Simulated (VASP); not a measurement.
# Ga2SbN (P3m1) in VASP: electric field gradients with PBEsol

Aim: the electric field gradients of Ga2SbN with PBEsol.

Everything below comes from runs of VASP 6.6.1. Logs are shortened: lines on timing, memory, paths and dates and some standing lists are left out, and cuts for length are marked.

## (1) The cell of the first run

The structure is trigonal, space group P3m1 (No. 156). The conventional cell has a = 3.150 Å, b = 3.150 Å, c = 8.626 Å, α = 90.00°, β = 90.00°, γ = 120.00°. Ga (site symmetry 3m) has 1 N at 1.99 Å within 2.6 Å. Within 2.6 Å of Ga (site symmetry 3m) lie 3 N at 1.94 Å. Within 3.9 Å of Sb (site symmetry 3m) lie 4 Ga at 2.71 to 3.73 Å and 6 Sb at 3.15 Å and 3 N at 3.83 Å. Within 2.6 Å of N (site symmetry 3m) lie 4 Ga at 1.94 to 1.99 Å.

## (2) Electric field gradients, PBEsol

INCAR reads:

```
ALGO = Normal
EDIFF = 1E-8
ENCUT = 520
GGA = PS
GGA_COMPAT = F
ISIF = 2
ISMEAR = -1
LASPH = T
LCHARG = F
LEFG = T
LREAL = F
LWAVE = F
NBANDS = 26
NELM = 120
PREC = Accurate
SIGMA = 0.15
```

KPOINTS reads:

```
k-points
0
Gamma
  12 12 6
```

POSCAR reads:

```
Ga2SbN
1.0
    3.1501176101      0.0000000000      0.0000000000
   -1.5750588051      2.7280818752      0.0000000000
    0.0000000000      0.0000000000      8.6258008007
Ga Sb N
2 1 1
Direct
    0.3333333333      0.6666666667      0.1474361364
    0.6666666667      0.3333333333      0.4549011196
    0.6666666667      0.3333333333      0.7695314420
    0.3333333333      0.6666666667      0.3781313020
```

Potentials or basis: VASP PAW PBE potentials, release 64 (Ga_d, Sb, N).

Run with:

```bash
$ cat potpaw_PBE.64/Ga_d/POTCAR potpaw_PBE.64/Sb/POTCAR potpaw_PBE.64/N/POTCAR > POTCAR
$ mpirun -np 1 vasp_std > vasp.out
```

OUTCAR:

```text
EDIFF = 1E-8
   ENCUT = 520
   GGA = PS
   ISIF = 2
   ISMEAR = -1
   LASPH = T
   LREAL = F
   NELM = 120
   PREC = Accurate

 ion  position               nearest neighbor table
   1  0.333  0.667  0.147-   4 1.99
   2  0.667  0.333  0.455-   4 1.94   4 1.94   4 1.94   3 2.71
   3  0.667  0.333  0.770-   2 2.71
   4  0.333  0.667  0.378-   2 1.94   2 1.94   2 1.94   1 1.99

  LATTYP: Found a hexagonal cell.
 ALAT       =     3.1501176101
 C/A-ratio  =     2.7382472239

  Lattice vectors:

 A1 = (   3.1501176101,   0.0000000000,   0.0000000000)
 A2 = (  -1.5750588051,   2.7280818752,   0.0000000000)
 A3 = (   0.0000000000,   0.0000000000,   8.6258008007)

Analysis of symmetry for initial positions (statically):
=====================================================================
 Subroutine PRICEL returns:
 Original cell was already a primitive cell.

 Routine SETGRP: Setting up the symmetry group for a
 hexagonal supercell.

 Subroutine GETGRP returns: Found  6 space group operations
 (whereof  6 operations were pure point group operations)
 out of a pool of 24 trial point group operations.

The static configuration has the point symmetry C_3v.

Analysis of symmetry for dynamics (positions and initial velocities):
=====================================================================
 Subroutine PRICEL returns:
 Original cell was already a primitive cell.

 Routine SETGRP: Setting up the symmetry group for a
 hexagonal supercell.

 Subroutine GETGRP returns: Found  6 space group operations
 (whereof  6 operations were pure point group operations)
 out of a pool of 24 trial point group operations.

The dynamic configuration has the point symmetry C_3v.

 Subroutine INISYM returns: Found  6 space group operations
 (whereof  6 operations are pure point group operations),
 and found     1 'primitive' translations

----------------------------------------------------------------------------------------

                                     Primitive cell

  volume of cell :      74.1282

  direct lattice vectors                    reciprocal lattice vectors
     3.150117610  0.000000000  0.000000000     0.317448465  0.183278957  0.000000000
    -1.575058805  2.728081875  0.000000000     0.000000000  0.366557913  0.000000000
     0.000000000  0.000000000  8.625800801     0.000000000  0.000000000  0.115931265

  length of vectors
     3.150117610  3.150117610  8.625800801     0.366557913  0.366557913  0.115931265

  position of ions in fractional coordinates (direct lattice)
     0.333333333  0.666666667  0.147436136
     0.666666667  0.333333333  0.454901120
     0.666666667  0.333333333  0.769531442
     0.333333333  0.666666667  0.378131302

  ion indices of the primitive-cell ions
   primitive index   ion index
                 1           1
                 2           2
                 3           3
                 4           4

----------------------------------------------------------------------------------------

 KPOINTS: k-points

Automatic generation of k-mesh.
 Grid dimensions read from file:
 generate k-points for:   12   12    6

 Generating k-lattice:

  Cartesian coordinates                     Fractional coordinates (reciprocal lattice)
     0.026454039  0.015273246  0.000000000     0.083333333  0.000000000  0.000000000
     0.000000000  0.030546493  0.000000000     0.000000000  0.083333333  0.000000000
     0.000000000  0.000000000  0.019321878     0.000000000  0.000000000  0.166666667

  Length of vectors
     0.030546493  0.030546493  0.019321878

  Shift w.r.t. Gamma in fractional coordinates (k-lattice)
     0.000000000  0.000000000  0.000000000

 Subroutine IBZKPT returns following result:
 ===========================================

 Found    100 irreducible k-points:

 Following reciprocal coordinates:
            Coordinates               Weight
  0.000000  0.000000  0.000000      1.000000
  0.083333  0.000000  0.000000      6.000000
  0.166667  0.000000  0.000000      6.000000
  0.250000 -0.000000  0.000000      6.000000
  0.333333  0.000000  0.000000      6.000000
  0.416667 -0.000000  0.000000      6.000000
[... 16 lines left out ...]
  0.166667  0.000000  0.166667      6.000000
  0.000000  0.166667  0.166667      6.000000
 [... further k-points ...]
   k-points           NKPTS =    100   k-points in BZ     NKDIM =    100   number of bands    NBANDS=     26
   number of dos      NEDOS =    301   number of ions     NIONS =      4
   total plane-waves  NPLWV =  36864
   dimension x,y,z NGX =    24 NGY =   24 NGZ =   64
   dimension x,y,z NGXF=    48 NGYF=   48 NGZF=  128
   ions per type =               2   1   1
   NGX,Y,Z   is equivalent  to a cutoff of  12.67, 12.67, 12.33 a.u.
   NGXF,Y,Z  is equivalent  to a cutoff of  25.33, 25.33, 24.67 a.u.
 SYSTEM =  unknown system
   PREC   = accura    normal or accurate (medium, high low for compatibility)
   ISTART =      0    job   : 0-new  1-cont  2-samecut
   ICHARG =      2    charge: 1-file 2-atom 10-const
   ISPIN  =      1    spin polarized calculation?
   LNONCOLLINEAR =      F non collinear calculations
   LSORBIT =      F    spin-orbit coupling
   LASPH  =      T    aspherical Exc in radial PAW
   ENCUT  =  520.0 eV  38.22 Ry    6.18 a.u.   5.86  5.86 16.04*2*pi/ulx,y,z
   NELM   =    120;   NELMIN=  2; NELMDL= -5     # of ELM steps
   EDIFF  = 0.1E-07   stopping-criterion for ELM
   LREAL  =      F    real-space projection
   EDIFFG = 0.1E-06   stopping-criterion for IOM
   NSW    =      0    number of steps for IOM
   IBRION =     -1    ionic relax: 0-MD 1-quasi-New 2-CG
   NFREE  =      0    steps in history (QN), initial steepest desc. (CG)
   ISIF   =      2    stress and relaxation
   ISYM   =      2    0-nonsym 1-usesym 2-fastsym
   POTIM  = 0.5000    time-step for ionic-motion
   TEBEG  =    0.0;   TEEND  =   0.0 temperature during run
   PSTRESS=    0.0 pullay stress
   NELECT =      36.0000    total number of electrons
   NUPDOWN=      -1.0000    fix difference up-down
   EMIN   =  10.00;   EMAX   =-10.00  energy-range for DOS
   EFERMI =   0.00;   METHOD = LEGACY
   ISMEAR =    -1;   SIGMA  =   0.15  broadening in eV -4-tet -1-fermi 0-gaus
   EFERMI_NEDOS =   21; number of points for ismear=-14 and -15
   IALGO  =     38    algorithm
   IMIX   =      4    mixing-type and parameters
     AMIX     =   0.40;   BMIX     =  1.00
     AMIX_MAG =   1.60;   BMIX_MAG =  1.00
  volume/ion in A,a.u.               =      18.53       125.06
  Fermi-wavevector in a.u.,A,eV,Ry     =   1.286810  2.431719 22.529619  1.655880
  Thomas-Fermi vector in A             =   2.418862
   LORBIT       =      0    0 simple, 1 ext, 2 COOP (PROOUT), +10 PAW based schemes
   GGA     = PS    functional components
   LHFCALC =     F    Hartree Fock is set to
   AEXX    =    0.0000 exact exchange contribution
   IVDW    =     0    specifies the selected vdW correction
   LEPSILON=     F    determine dielectric tensor
   LRPA    =     F    only Hartree local field effects (RPA)
 non-spin polarized calculation
  energy-cutoff  :      520.00
  volume of cell :       74.13
 maximum number of plane-waves:      2016
   NGX = 11   NGY = 11   NGZ = 33

 number of electron      36.0000021 magnetization

 Free energy of the ion-electron system (eV)
  ---------------------------------------------------
  ext. energy  EPLUGINS =         0.00000000
  ---------------------------------------------------
  free energy    TOTEN  =       -20.18895991 eV

  energy without entropy =      -20.10476638  energy(sigma->0) =      -20.14686315

 E-fermi :   5.8565     XC(G=0): -10.6340

 val. band max:        5.8525969535   @ k =   0.1667   0.1667   0.5000
 cond. band min:       5.8576059682   @ k =   0.3333   0.3333   0.0000
 fundamental gap:      0.0050090147
 Fermi energy:         5.8564514103

 k-point     1 :       0.0000    0.0000    0.0000
  band No.  band energies     occupation
      1     -10.7135      2.00000
      2      -8.6889      2.00000
      3      -8.6557      2.00000
      4      -8.6557      2.00000
      5      -8.6430      2.00000
      6      -8.6430      2.00000
[... 18 lines left out ...]
     25      16.0260      0.00000
     26      16.0260      0.00000
[... 644 lines left out ...]
      4      -8.6230      2.00000
      5      -8.6122      2.00000
      6      -8.6061      2.00000
[... 18 lines left out ...]
     25      14.5002      0.00000
     26      14.8226      0.00000

 [... further k-points ...]
[... 5 lines left out ...]
  --------------------------------------------------------------------------------------
  -------------------------------------------------------------------------------------
  Total       -0.0108339     -0.0108339      0.0226541      0.0000000      0.0000000     -0.0000000
  in kB       -0.2341595     -0.2341595      0.4896372      0.0000000      0.0000000     -0.0000000
  external PRESSURE =       0.0071061 kB  Pullay stress =       0.0000000 kB

 VOLUME and BASIS-vectors are now :
 -----------------------------------------------------------------------------
  energy-cutoff  :      520.00
  volume of cell :       74.13
      direct lattice vectors                 reciprocal lattice vectors
     3.150117610  0.000000000  0.000000000     0.317448465  0.183278957  0.000000000
    -1.575058805  2.728081875  0.000000000     0.000000000  0.366557913  0.000000000
     0.000000000  0.000000000  8.625800801     0.000000000  0.000000000  0.115931265

 POSITION                                       TOTAL-FORCE (eV/Angst)
 -----------------------------------------------------------------------------------
     -0.00000      1.81872      1.27175         0.000000     -0.000000     -0.001323
      1.57506      0.90936      3.92389        -0.000000      0.000000     -0.031158
      1.57506      0.90936      6.63782         0.000000     -0.000000      0.018119
     -0.00000      1.81872      3.26169        -0.000000     -0.000000      0.014362
 -----------------------------------------------------------------------------------
    total drift:                               -0.000001     -0.000000     -0.000498

  FREE ENERGIE OF THE ION-ELECTRON SYSTEM (eV)
  ---------------------------------------------------
  free  energy   TOTEN  =       -20.1889599100 eV

  energy  without entropy=      -20.1047663807  energy(sigma->0) =      -20.14686315

 Electric field gradients (V/A^2)
---------------------------------------------------------------------
 ion       V_xx      V_yy      V_zz      V_xy      V_xz      V_yz
---------------------------------------------------------------------
   1      58.066    58.070  -116.136     0.003     0.000    -0.000
   2     -21.425   -21.422    42.847     0.003     0.000    -0.000
   3     148.663   148.663  -297.326    -0.000     0.000    -0.000
   4       0.187     0.187    -0.374    -0.001    -0.000     0.000
---------------------------------------------------------------------

 Electric field gradients after diagonalization (V/A^2)
 (convention: |V_zz| > |V_xx| > |V_yy|)
----------------------------------------------------------------------
 ion       V_xx      V_yy      V_zz     asymmetry (V_yy - V_xx)/ V_zz
----------------------------------------------------------------------
   1      58.071    58.065  -116.136       0.000
   2     -21.427   -21.420    42.847       0.000
   3     148.663   148.663  -297.326       0.000
   4       0.188     0.186    -0.374       0.005
----------------------------------------------------------------------

           NMR quadrupolar parameters

 Cq : quadrupolar parameter    Cq=e*Q*V_zz/h
 eta: asymmetry parameters     (V_yy - V_xx)/ V_zz
 Q  : nuclear electric quadrupole moment in mb (millibarn)
----------------------------------------------------------------------
 ion       Cq(MHz)       eta       Q (mb)
----------------------------------------------------------------------
   1      -0.281       0.000       1.000
   2       0.104       0.000       1.000
   3      -0.719       0.000       1.000
   4      -0.001       0.005       1.000
----------------------------------------------------------------------
```

It took 3 min on 1 thread of AMD EPYC 7R43 (Zen 3), shared host; peak memory 0.29 GiB.

Results:

```yaml
Free_energy: -20.1890 eV
Pressure: 0.0 GPa
Largest_force: 0.031 eV/Å
Band_gap_on_the_k_mesh: zero (bands 18 and 19 overlap by 3.94 eV)
Largest_electric_field_gradient_by_atom: Ga -116.1, +42.8; Sb -297.3; N -0.4 V/Å²
```

Forces in eV/Å, atoms in the order of the input:
```
Ga   0.000  0.000 -0.001
Ga   0.000  0.000 -0.031
Sb   0.000  0.000  0.018
N    0.000  0.000  0.014
```

Levels at points of the mesh, in eV from the Fermi level:
| k point | band 15 | band 16 | band 17 | band 18 | band 19 | band 20 | band 21 | band 22 |
| --- | --- | --- | --- | --- | --- | --- | --- | --- |
| (0.00, 0.00, 0.00) | -3.41 | -1.54 | -1.54 | 2.47 | 3.96 | 6.45 | 6.45 | 7.08 |
| (0.50, 0.00, 0.00) | -4.98 | -3.00 | -2.31 | -0.95 | 0.10 | 2.81 | 2.90 | 4.13 |
| (0.00, 0.00, 0.50) | -1.54 | -1.54 | -1.15 | 0.60 | 5.00 | 6.38 | 6.45 | 6.45 |
| (0.50, 0.00, 0.50) | -4.58 | -3.00 | -2.00 | -1.29 | -0.56 | 2.87 | 3.49 | 4.39 |

Electric field gradients, principal values (V/Å²):
```tsv
atom	least	middle	greatest (by size)
1 Ga	58.065	58.071	-116.136
2 Ga	-21.420	-21.427	42.847
3 Sb	148.663	148.663	-297.326
4 N	0.186	0.188	-0.374
```

Caveat: without QUAD_EFG the Cq values of the log hold for a quadrupole moment of 1 mb, not for the nuclei; the PAW data sets were made with another functional, which shifts forces and pressure a little; spin-orbit coupling is left out, which moves the levels of the heavy elements.
